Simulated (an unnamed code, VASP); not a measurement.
## SiNi: VASP beside the unnamed code

INCAR

```
SYSTEM = SiNi
PREC = Accurate
ENCUT = 520
EDIFF = 1E-6
ISMEAR = -1
SIGMA = 0.1
LREAL = .False.
LASPH = .True.
NELM = 150
ALGO = Normal
ISIF = 2
LWAVE = .False.
LCHARG = .False.
ISPIN = 2
MAGMOM = 0.2 0.2 0.2 0.2 0 0 0 0
LORBIT = 11
LMAXMIX = 4
GGA = PE
NBANDS = 42
```

File KPOINTS:

```
Automatic mesh
0
Gamma
  5 7 4
  0 0 0
```

The input POSCAR:

```
SiNi
1.0
    5.1731000000      0.0000000000      0.0000000000
    0.0000000000      3.3381000000      0.0000000000
    0.0000000000      0.0000000000      5.6049000000
Ni Si
4 4
Direct
    0.0077900000      0.2500000000      0.1875200000
    0.4922100000      0.7500000000      0.6875200000
    0.5077900000      0.2500000000      0.3124800000
    0.9922100000      0.7500000000      0.8124800000
    0.3212800000      0.7500000000      0.0825000000
    0.1787200000      0.2500000000      0.5825000000
    0.8212800000      0.7500000000      0.4175000000
    0.6787200000      0.2500000000      0.9175000000
```

Input for the unnamed code:

```yaml
crystal:
  lattice:
    - [5.1731, 0.0, 0.0]
    - [0.0, 3.3381, 0.0]
    - [0.0, 0.0, 5.6049]
  atoms:
    - { symbol: Ni, position: [0.00779, 0.25, 0.18752], spin: 0.2 }
    - { symbol: Ni, position: [0.49221, 0.75, 0.68752], spin: 0.2 }
    - { symbol: Ni, position: [0.50779, 0.25, 0.31248], spin: 0.2 }
    - { symbol: Ni, position: [0.99221, 0.75, 0.81248], spin: 0.2 }
    - { symbol: Si, position: [0.32128, 0.75, 0.0825] }
    - { symbol: Si, position: [0.17872, 0.25, 0.5825] }
    - { symbol: Si, position: [0.82128, 0.75, 0.4175] }
    - { symbol: Si, position: [0.67872, 0.25, 0.9175] }
magnetization:
  spin_polarized: true
hamiltonian:
  xc: pbe
  pseudopotentials: { kind: paw }
basis:
  ecutwfc: 420
kpoints:
  mp_grid: { grid: [5, 7, 4] }
scf:
  occupations: { method: fermi_dirac, width: 0.1 }
  lower_state_search: "off"
output:
  forces: true
  stress: true
```

Change from the starting cell: parallel moments scaled by 0.1, free total moment.

Alike in both runs: task single point; functional PBE; k mesh 5 × 7 × 4; occupations fermi-dirac, width 0.1 eV; collinear spin.

```csv
,VASP,unnamed code
version,VASP 6.6.1,unnamed code
potentials or method,"VASP PAW PBE potentials, release 64 (Ni, Si)","PAW, plane waves, scalar-relativistic"
plane-wave cutoff (eV),520,420
valence electrons in the cell,56,88
```

VASP gave:

```
pressure (GPa)                                                : 1.8
traceless stress, the component that is largest in VASP (GPa) : -0.86
rms of the force components (eV/Å)                            : 0.025
net moment per atom (μB)                                      : 0.00
```

Q: What did the unnamed code give for the same quantities?

A: Pressure (GPa): 1.8; traceless stress, the component that is largest in VASP (GPa): -0.91; rms of the force components (eV/Å): 0.023; net moment per atom (μB): 0.00.

Atom by atom the forces differ by 0.004 eV/Å (rms over components). VASP's potentials hold 56 valence electrons a cell and the unnamed code's 88, so a difference there can come from the potentials and not from the codes. The unnamed code's warnings: seeded moment not kept.
